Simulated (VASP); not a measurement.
# HPb2S2 in VASP: further runs

HPb2S2 is run at these levels: PBEsol; tasks: single point.

All numbers are computed with VASP 6.6.1; they aren't measurements. Logs are shortened: lines on timing, memory, paths and dates and some standing lists are left out, and cuts for length are marked.

**1. The cell of the first run**

The cell holds a slab with vacuum, 5 atoms: a = 4.090 Å, b = 3.788 Å, c = 20.903 Å, α = 90.00°, β = 90.00°, γ = 90.00°.

**2. Single point, PBEsol**

Input file INCAR:

```
SYSTEM = HPb2S2
PREC = Accurate
ENCUT = 400
EDIFF = 1E-6
ISMEAR = -1
SIGMA = 0.1
LREAL = .False.
LASPH = .True.
NELM = 120
ALGO = Normal
ISIF = 2
LWAVE = .False.
LCHARG = .True.
LDIPOL = .True.
IDIPOL = 3
DIPOL = 0.5 0.5 0.498
GGA = PS
LELF = .True.
LVHAR = .True.
LVACPOTAV = .True.
NBANDS = 28
GGA_COMPAT = .False.
NELMDL = -8
```

Input file KPOINTS:

```
regular mesh
0
Gamma
  4 4 1
  0 0 0
```

Input file POSCAR:

```
HPb2S2
1.0
    4.0896980000      0.0000000000      0.0000000000
    0.0000000000      3.7881670000      0.0000000000
    0.0000000000      0.0000000000     20.9029717836
Pb S H
2 2 1
Direct
    0.0000000000      0.0000000000      0.3085685646
    0.5000000000      0.0000000000      0.4780077429
    0.9999995000      0.5000000000      0.4215280733
    0.4999995000      0.5000000000      0.5909672515
    0.4999995000      0.5000000000      0.6914314354
```

Potentials or basis: VASP PAW PBE potentials, release 64 (Pb_d, S, H).

On the command line:

```console
$ cat potpaw_PBE.64/Pb_d/POTCAR potpaw_PBE.64/S/POTCAR potpaw_PBE.64/H/POTCAR > POTCAR
$ mpirun -np 1 vasp_std > vasp.out
```

OUTCAR:

```text
SYSTEM = HPb2S2
   PREC = Accurate
   ENCUT = 400
   EDIFF = 1E-6
   ISMEAR = -1
   LREAL = .False.
   LASPH = .True.
   NELM = 120
   ISIF = 2
   GGA = PS
   NELMDL = -8

 ion  position               nearest neighbor table
   1  0.000  0.000  0.309-   3 3.03   3 3.03   2 4.09   2 4.09
   2  0.500  0.000  0.478-   3 3.03   3 3.03   4 3.03   4 3.03   3 3.03   3 3.03   1 4.09   1 4.09

   3  1.000  0.500  0.422-   2 3.03   2 3.03   2 3.03   2 3.03   1 3.03   1 3.03
   4  0.500  0.500  0.591-   2 3.03   2 3.03
   5  0.500  0.500  0.691-

  LATTYP: Found a simple orthorhombic cell.
 ALAT       =     3.7881670000
 B/A-ratio  =     1.0795981275
 C/A-ratio  =     5.5179647000

  Lattice vectors:

 A1 = (   0.0000000000,  -3.7881670000,   0.0000000000)
 A2 = (   4.0896980000,   0.0000000000,   0.0000000000)
 A3 = (   0.0000000000,   0.0000000000,  20.9029717836)

Analysis of symmetry for initial positions (statically):
=====================================================================
 Subroutine PRICEL returns:
 Original cell was already a primitive cell.

 Routine SETGRP: Setting up the symmetry group for a
 simple orthorhombic supercell.

 Subroutine GETGRP returns: Found  4 space group operations
 (whereof  4 operations were pure point group operations)
 out of a pool of  8 trial point group operations.

The static configuration has the point symmetry C_2v.

Analysis of symmetry for dynamics (positions and initial velocities):
=====================================================================
 Subroutine PRICEL returns:
 Original cell was already a primitive cell.

 Routine SETGRP: Setting up the symmetry group for a
 simple orthorhombic supercell.

 Subroutine GETGRP returns: Found  4 space group operations
 (whereof  4 operations were pure point group operations)
 out of a pool of  8 trial point group operations.

The dynamic configuration has the point symmetry C_2v.

 Subroutine INISYM returns: Found  4 space group operations
 (whereof  4 operations are pure point group operations),
 and found     1 'primitive' translations

----------------------------------------------------------------------------------------

                                     Primitive cell

  volume of cell :     323.8384

  direct lattice vectors                    reciprocal lattice vectors
     4.089698000  0.000000000  0.000000000     0.244516832  0.000000000  0.000000000
     0.000000000  3.788167000  0.000000000     0.000000000  0.263979914  0.000000000
     0.000000000  0.000000000 20.902971784     0.000000000  0.000000000  0.047840088

  length of vectors
     4.089698000  3.788167000 20.902971784     0.244516832  0.263979914  0.047840088

  position of ions in fractional coordinates (direct lattice)
     0.000000000  0.000000000  0.308568565
     0.500000000  0.000000000  0.478007743
     0.999999500  0.500000000  0.421528073
     0.499999500  0.500000000  0.590967251
     0.499999500  0.500000000  0.691431435

  ion indices of the primitive-cell ions
   primitive index   ion index
                 1           1
                 2           2
                 3           3
                 4           4
                 5           5

----------------------------------------------------------------------------------------

 KPOINTS: regular mesh

Automatic generation of k-mesh.
 Grid dimensions read from file:
 generate k-points for:    4    4    1

 Generating k-lattice:

  Cartesian coordinates                     Fractional coordinates (reciprocal lattice)
     0.061129208  0.000000000  0.000000000     0.250000000  0.000000000  0.000000000
     0.000000000  0.065994979  0.000000000     0.000000000  0.250000000  0.000000000
     0.000000000  0.000000000  0.047840088     0.000000000  0.000000000  1.000000000

  Length of vectors
     0.061129208  0.065994979  0.047840088

  Shift w.r.t. Gamma in fractional coordinates (k-lattice)
     0.000000000  0.000000000  0.000000000

 Subroutine IBZKPT returns following result:
 ===========================================

 Found      9 irreducible k-points:

 Following reciprocal coordinates:
            Coordinates               Weight
  0.000000  0.000000  0.000000      1.000000
  0.250000  0.000000  0.000000      2.000000
  0.500000  0.000000  0.000000      1.000000
  0.000000  0.250000  0.000000      2.000000
  0.250000  0.250000  0.000000      4.000000
  0.500000  0.250000  0.000000      2.000000
  0.000000  0.500000  0.000000      1.000000
  0.250000  0.500000  0.000000      2.000000
  0.500000  0.500000  0.000000      1.000000
   k-points           NKPTS =      9   k-points in BZ     NKDIM =      9   number of bands    NBANDS=     28
   number of dos      NEDOS =    301   number of ions     NIONS =      5
   total plane-waves  NPLWV = 109760
   dimension x,y,z NGX =    28 NGY =   28 NGZ =  140
   dimension x,y,z NGXF=    56 NGYF=   56 NGZF=  280
   ions per type =               2   2   1
   NGX,Y,Z   is equivalent  to a cutoff of  11.38, 12.29, 11.13 a.u.
   NGXF,Y,Z  is equivalent  to a cutoff of  22.76, 24.58, 22.27 a.u.
 SYSTEM =  HPb2S2
   PREC   = accura    normal or accurate (medium, high low for compatibility)
   ISTART =      0    job   : 0-new  1-cont  2-samecut
   ICHARG =      2    charge: 1-file 2-atom 10-const
   ISPIN  =      1    spin polarized calculation?
   LNONCOLLINEAR =      F non collinear calculations
   LSORBIT =      F    spin-orbit coupling
   LASPH  =      T    aspherical Exc in radial PAW
   ENCUT  =  400.0 eV  29.40 Ry    5.42 a.u.   6.67  6.18 34.09*2*pi/ulx,y,z
   NELM   =    120;   NELMIN=  2; NELMDL= -8     # of ELM steps
   EDIFF  = 0.1E-05   stopping-criterion for ELM
   LREAL  =      F    real-space projection
   EDIFFG = 0.1E-04   stopping-criterion for IOM
   NSW    =      0    number of steps for IOM
   IBRION =     -1    ionic relax: 0-MD 1-quasi-New 2-CG
   NFREE  =      0    steps in history (QN), initial steepest desc. (CG)
   ISIF   =      2    stress and relaxation
   ISYM   =      2    0-nonsym 1-usesym 2-fastsym
   POTIM  = 0.5000    time-step for ionic-motion
   TEBEG  =    0.0;   TEEND  =   0.0 temperature during run
   PSTRESS=    0.0 pullay stress
   NELECT =      41.0000    total number of electrons
   NUPDOWN=      -1.0000    fix difference up-down
   EMIN   =  10.00;   EMAX   =-10.00  energy-range for DOS
   EFERMI =   0.00;   METHOD = LEGACY
   ISMEAR =    -1;   SIGMA  =   0.10  broadening in eV -4-tet -1-fermi 0-gaus
   EFERMI_NEDOS =   21; number of points for ismear=-14 and -15
   IALGO  =     38    algorithm
   IMIX   =      4    mixing-type and parameters
     AMIX     =   0.40;   BMIX     =  1.00
     AMIX_MAG =   1.60;   BMIX_MAG =  1.00
  volume/ion in A,a.u.               =      64.77       437.07
  Fermi-wavevector in a.u.,A,eV,Ry     =   0.822041  1.553432  9.194149  0.675751
  Thomas-Fermi vector in A             =   1.933306
   LORBIT       =      0    0 simple, 1 ext, 2 COOP (PROOUT), +10 PAW based schemes
   GGA     = PS    functional components
   LHFCALC =     F    Hartree Fock is set to
   AEXX    =    0.0000 exact exchange contribution
   IVDW    =     0    specifies the selected vdW correction
   LEPSILON=     F    determine dielectric tensor
   LRPA    =     F    only Hartree local field effects (RPA)
 non-spin polarized calculation
  energy-cutoff  :      400.00
  volume of cell :      323.84
 maximum number of plane-waves:      5912
 NGX is ok and might be reduce to    28

 number of electron      40.9999991 magnetization

 dipolmoment           0.000000      0.000000      0.150866 electrons x Angstroem

 Free energy of the ion-electron system (eV)
  ---------------------------------------------------
  ext. energy  EPLUGINS =         0.00000000
  ---------------------------------------------------
  free energy    TOTEN  =       -17.08428270 eV

  energy without entropy =      -16.94754223  energy(sigma->0) =      -17.01591246

 E-fermi :  -1.0016     XC(G=0):  -4.3818

 val. band max:       -1.0662142405   @ k =   0.2500   0.0000   0.0000
 cond. band min:      -0.9836955270   @ k =   0.2500   0.2500   0.0000
 fundamental gap:      0.0825187135
 Fermi energy:        -1.0016477465

 k-point     1 :       0.0000    0.0000    0.0000
  band No.  band energies     occupation
      1     -18.5300      2.00000
      2     -18.4610      2.00000
      3     -18.4465      2.00000
      4     -18.4280      2.00000
      5     -18.3649      2.00000
      6     -18.1361      2.00000
[... 20 lines left out ...]
     27       3.3367      0.00000
     28       3.7006      0.00000

 k-point     2 :       0.2500    0.0000    0.0000
  band No.  band energies     occupation
      1     -18.5293      2.00000
      2     -18.4604      2.00000
      3     -18.4366      2.00000
      4     -18.4208      2.00000
      5     -18.3719      2.00000
      6     -18.1125      2.00000
[... 20 lines left out ...]
     27       2.9335      0.00000
     28       3.5100      0.00000

 k-point     3 :       0.5000    0.0000    0.0000
  band No.  band energies     occupation
      1     -18.5285      2.00000
      2     -18.4597      2.00000
      3     -18.4452      2.00000
      4     -18.3953      2.00000
      5     -18.3788      2.00000
      6     -18.0930      2.00000
[... 20 lines left out ...]
     27       3.0239      0.00000
     28       3.5245      0.00000

 k-point     4 :       0.0000    0.2500    0.0000
  band No.  band energies     occupation
      1     -18.4936      2.00000
      2     -18.4891      2.00000
      3     -18.4260      2.00000
      4     -18.4184      2.00000
      5     -18.3828      2.00000
      6     -18.1052      2.00000
[... 113 lines left out ...]
     27       2.4871      0.00000
     28       3.8960      0.00000

 k-point     8 :       0.2500    0.5000    0.0000
  band No.  band energies     occupation
      1     -18.5194      2.00000
      2     -18.4644      2.00000
      3     -18.4323      2.00000
      4     -18.4100      2.00000
      5     -18.3516      2.00000
      6     -18.1039      2.00000
[... 20 lines left out ...]
     27       2.9760      0.00000
     28       4.0945      0.00000

 k-point     9 :       0.5000    0.5000    0.0000
  band No.  band energies     occupation
      1     -18.5185      2.00000
      2     -18.4596      2.00000
      3     -18.4405      2.00000
      4     -18.4193      2.00000
      5     -18.3282      2.00000
      6     -18.1343      2.00000
[... 20 lines left out ...]
     27       2.4501      0.00000
     28       3.3959      0.00000

------------------------ aborting loop because EDIFF is reached ----------------------------------------

  FORCE on cell =-STRESS in cart. coord.  units (eV):
  Direction    XX          YY          ZZ          XY          YZ          ZX
  --------------------------------------------------------------------------------------
  -------------------------------------------------------------------------------------
  Total       -2.2979191     -3.4911792    -12.5388284      0.0000000      0.0000000      0.0000000
  in kB      -11.3688600    -17.2724654    -62.0353377      0.0000000      0.0000000      0.0000000
  external PRESSURE =     -30.2255544 kB  Pullay stress =       0.0000000 kB

 VOLUME and BASIS-vectors are now :
 -----------------------------------------------------------------------------
  energy-cutoff  :      400.00
  volume of cell :      323.84
      direct lattice vectors                 reciprocal lattice vectors
     4.089698000  0.000000000  0.000000000     0.244516832  0.000000000  0.000000000
     0.000000000  3.788167000  0.000000000     0.000000000  0.263979914  0.000000000
     0.000000000  0.000000000 20.902971784     0.000000000  0.000000000  0.047840088

 POSITION                                       TOTAL-FORCE (eV/Angst)
 -----------------------------------------------------------------------------------
      0.00000      0.00000      6.45000         0.000000      0.000000      1.006402
      2.04485      0.00000      9.99178         0.000000      0.000000      1.070852
      4.08970      1.89408      8.81119         0.000000      0.000000     -0.729384
      2.04485      1.89408     12.35297         0.000000      0.000000      1.790065
      2.04485      1.89408     14.45297         0.000000      0.000000     -3.137935
 -----------------------------------------------------------------------------------
    total drift:                                0.002467     -0.000000     -0.000337

  FREE ENERGIE OF THE ION-ELECTRON SYSTEM (eV)
  ---------------------------------------------------
  free  energy   TOTEN  =       -17.0842826959 eV

  energy  without entropy=      -16.9475422318  energy(sigma->0) =      -17.01591246

 vacuum level on the upper side and lower side of the slab         3.855         2.091
```

Run time: 1.7 min. Hardware: 1 thread of Intel Xeon (Emerald Rapids), shared host; peak memory 0.34 GiB.

What came out:

```
Free energy            : -17.0843 eV
Largest force          : 3.138 eV/Å
Band gap on the k mesh : zero (an odd number of electrons rules out a gap without spin polarisation)
```

Forces in eV/Å, atoms in the order of the input:
```
Pb   0.000  0.000  1.006
Pb   0.000  0.000  1.071
S    0.000  0.000 -0.729
S    0.000  0.000  1.790
H    0.000  0.000 -3.138
```

Levels at points of the mesh, in eV from the Fermi level:
```tsv
k point	band 19	band 20	band 21	band 22	band 23	band 24
(0.00, 0.00, 0.00)	-0.23	-0.15	0.24	0.92	2.20	2.45
(0.50, 0.00, 0.00)	-1.41	-0.96	-0.12	0.64	1.19	2.92
(0.00, 0.50, 0.00)	-1.26	-0.81	0.05	0.67	1.53	2.31
(0.50, 0.50, 0.00)	-1.96	-1.01	-0.59	0.34	0.77	0.89
```

Caveat: the k points lie up to 0.41 Å⁻¹ apart, too coarse for converged energies and pressures of a metal; the PAW data sets were made with another functional, which shifts forces and pressure a little; spin-orbit coupling is left out, which moves the levels of the heavy elements; an odd number of electrons without spin polarisation forces a metal; a magnetic or distorted state may lie lower.

**3. Single point, PBEsol**

Input file INCAR:

```
SYSTEM = HPb2S2
ALGO = Normal
DIPOL = 0.5 0.5 0.507
EDIFF = 1E-6
ENCUT = 400
GGA = PS
GGA_COMPAT = .FALSE.
IDIPOL = 3
ISIF = 2
ISMEAR = -1
LASPH = .TRUE.
LCHARG = .TRUE.
LDIPOL = .TRUE.
LELF = .TRUE.
LREAL = .FALSE.
LVACPOTAV = .TRUE.
LVHAR = .TRUE.
LWAVE = .FALSE.
NBANDS = 28
NELM = 120
NELMDL = -8
PREC = Accurate
SIGMA = 0.1
```

Input file KPOINTS:

```
k-points
0
G
  4 4 1
  0 0 0
```

Input file POSCAR:

```
HPb2S2
1.0
    4.0896980000      0.0000000000      0.0000000000
    0.0000000000      3.7881670000      0.0000000000
    0.0000000000      0.0000000000     20.9029717836
Pb S H
2 2 1
Direct
    0.0000000000      0.0000000000      0.3229205909
    0.5000000000      0.0000000000      0.4923597691
    0.9999995000      0.5000000000      0.4358800995
    0.4999995000      0.5000000000      0.6053192778
    0.4999995000      0.5000000000      0.6770794091
```

Potentials or basis: VASP PAW PBE potentials, release 64 (Pb_d, S, H).

On the command line:

```console
$ cat potpaw_PBE.64/Pb_d/POTCAR potpaw_PBE.64/S/POTCAR potpaw_PBE.64/H/POTCAR > POTCAR
$ mpirun -np 1 vasp_std > vasp.out
```

Wall time 2.1 min (1 thread of Intel Xeon (Emerald Rapids), shared host); peak memory 0.33 GiB.

Results (log left out):

- Free energy: -19.1418 eV
- Largest force: 2.491 eV/Å
- Band gap on the k mesh: zero (an odd number of electrons rules out a gap without spin polarisation)

Forces on the atoms (eV/Å):
```
Pb   0.000  0.000  0.931
Pb   0.000  0.000  0.974
S    0.000  0.000 -0.650
S    0.000  0.000  1.237
H    0.000  0.000 -2.491
```

Levels at points of the mesh, in eV from the Fermi level:
| k point | band 17 | band 18 | band 19 | band 20 | band 21 | band 22 | band 23 | band 24 | band 25 | band 26 |
| --- | --- | --- | --- | --- | --- | --- | --- | --- | --- | --- |
| (0.00, 0.00, 0.00) | -2.56 | -2.37 | -0.28 | -0.19 | 0.83 | 1.30 | 2.18 | 3.20 | 3.22 | 3.79 |
| (0.50, 0.00, 0.00) | -2.42 | -1.82 | -1.47 | -0.93 | -0.15 | 0.60 | 2.89 | 2.95 | 3.67 | 4.01 |
| (0.00, 0.50, 0.00) | -3.37 | -1.84 | -1.33 | -0.77 | 0.01 | 1.36 | 1.51 | 2.27 | 3.11 | 3.46 |
| (0.50, 0.50, 0.00) | -3.54 | -3.23 | -2.01 | -1.06 | -0.62 | 0.33 | 0.85 | 1.87 | 2.53 | 3.42 |

Caveat: the k points lie up to 0.41 Å⁻¹ apart, too coarse for converged energies and pressures of a metal; the PAW data sets were made with another functional, which shifts forces and pressure a little; spin-orbit coupling is left out, which moves the levels of the heavy elements; an odd number of electrons without spin polarisation forces a metal; a magnetic or distorted state may lie lower.

**4. Single point, PBEsol**

Input file INCAR:

```
SYSTEM = HPb2S2
PREC = Accurate ; ENCUT = 400
EDIFF = 1E-6 ; ISMEAR = -1
SIGMA = 0.1 ; LREAL = .FALSE.
LASPH = .TRUE. ; NELM = 120
ALGO = Normal ; ISIF = 2
LWAVE = .FALSE. ; LCHARG = .TRUE.
LDIPOL = .TRUE. ; IDIPOL = 3
DIPOL = 0.5 0.5 0.492 ; GGA = PS
LELF = .TRUE. ; LVHAR = .TRUE.
LVACPOTAV = .TRUE. ; NBANDS = 28
GGA_COMPAT = .FALSE. ; NELMDL = -8
```

Input file KPOINTS:

```
regular mesh
0
G
  4 4 1
  0 0 0
```

Input file POSCAR:

```
HPb2S2
1.0
    4.0896980000      0.0000000000      0.0000000000
    0.0000000000      3.7881670000      0.0000000000
    0.0000000000      0.0000000000     20.9029717836
Pb S H
2 2 1
Direct
    0.0000000000      0.0000000000      0.2990005471
    0.5000000000      0.0000000000      0.4684397254
    0.9999995000      0.5000000000      0.4119600558
    0.4999995000      0.5000000000      0.5813992340
    0.4999995000      0.5000000000      0.7009994529
```

On the command line:

```console
$ cat potpaw_PBE.64/Pb_d/POTCAR potpaw_PBE.64/S/POTCAR potpaw_PBE.64/H/POTCAR > POTCAR
$ mpirun -np 1 vasp_std > vasp.out
```

Run time: 2.2 min. Hardware: 1 thread of Intel Xeon 8481C, shared host; peak memory 0.33 GiB.

The run converged. Its results:

```yaml
Free_energy: -16.1075 eV
Largest_force: 1.771 eV/Å
Band_gap_on_the_k_mesh: zero (an odd number of electrons rules out a gap without spin polarisation)
```

Forces in eV/Å, atoms in the order of the input:
```
Pb   0.000  0.000  1.142
Pb   0.000  0.000  1.169
S    0.000  0.000 -0.952
S    0.000  0.000  0.412
H    0.000  0.000 -1.771
```

Levels at points of the mesh, in eV from the Fermi level:
| k point | band 19 | band 20 | band 21 | band 22 | band 23 | band 24 |
| --- | --- | --- | --- | --- | --- | --- |
| (0.00, 0.00, 0.00) | -0.14 | -0.08 | -0.06 | 0.95 | 2.22 | 2.35 |
| (0.50, 0.00, 0.00) | -1.31 | -0.82 | -0.03 | 0.69 | 0.72 | 3.01 |
| (0.00, 0.50, 0.00) | -1.15 | -0.66 | 0.14 | 0.40 | 1.58 | 2.42 |
| (0.50, 0.50, 0.00) | -1.74 | -0.91 | -0.56 | 0.38 | 0.44 | 0.97 |

Caveat: the k points lie up to 0.41 Å⁻¹ apart, too coarse for converged energies and pressures of a metal; the PAW data sets were made with another functional, which shifts forces and pressure a little; spin-orbit coupling is left out, which moves the levels of the heavy elements; an odd number of electrons without spin polarisation forces a metal; a magnetic or distorted state may lie lower.

**5. Overview**

```tsv
cell	gap on the mesh (eV)	largest force (eV/Å)
as given, atomic positions A	none	3.14
as given, atomic positions B	none	2.49
as given, atomic positions C	none	1.77
```

Alike in all rows: task single point; level PBEsol; potentials or basis VASP PAW PBE potentials, release 64 (Pb_d, S, H); no spin polarisation; k mesh 4 × 4 × 1; cutoff (eV) 400; smearing fermi-dirac 0.1 eV.

Caveats: all runs use coarse meshes; the PAW data sets were made with another functional, which shifts forces and pressure a little; spin-orbit coupling is left out, which moves the levels of the heavy elements; an odd number of electrons without spin polarisation forces a metal; a magnetic or distorted state may lie lower.

Total energies depend on the potentials used, so only differences within one code and one set of settings carry meaning.

The gap in the log of VASP goes by the Fermi energy; the results here count the filled bands.